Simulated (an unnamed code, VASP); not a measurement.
# Two plane-wave programs on MnSi

```
Mn Si
1.0
     4.55800    0.00000    0.00000
     0.00000    4.55800    0.00000
     0.00000    0.00000    4.55800
Mn Si
4 4
Direct
  0.13800 0.13800 0.13800
  0.36200 0.86200 0.63800
  0.63800 0.36200 0.86200
  0.86200 0.63800 0.36200
  0.84500 0.84500 0.84500
  0.65500 0.15500 0.34500
  0.34500 0.65500 0.15500
  0.15500 0.34500 0.65500
```

Alike in both runs: task single point; functional PBE; k mesh 5 × 5 × 5; occupations gaussian, width 0.05 eV; collinear spin; Hubbard terms Mn d U = 3.9 eV.

|  | VASP | unnamed code |
| --- | --- | --- |
| version | VASP 6.6.1 | unnamed code |
| potentials or method | VASP PAW PBE potentials, release 64 (Mn_pv, Si) | PAW, plane waves, scalar-relativistic |
| plane-wave cutoff (eV) | 520 | 420 |
| valence electrons in the cell | 68 | 76 |

The unnamed code gave:

```
pressure (GPa)                                                : 19.1
rms of the force components (eV/Å)                            : 0.195
net moment per atom (μB)                                      : 1.28
size of the moment on the site where the two differ most (μB) : 2.81
```

Problem. Estimate VASP's values.

Solution. Pressure (GPa): 19.0; rms of the force components (eV/Å): 0.230; net moment per atom (μB): 1.28; size of the moment on the site where the two differ most (μB): 2.96.

Site moments also hang on the region over which each program counts them. The programs project onto different local orbitals, so the same U acts differently, and such runs can settle in different states. Atom by atom the forces differ by 0.042 eV/Å (rms over components). VASP's potentials hold 68 valence electrons a cell and the unnamed code's 76, so a difference there can come from the potentials and not from the codes. The unnamed code's warnings: filled band counts differ across k points.
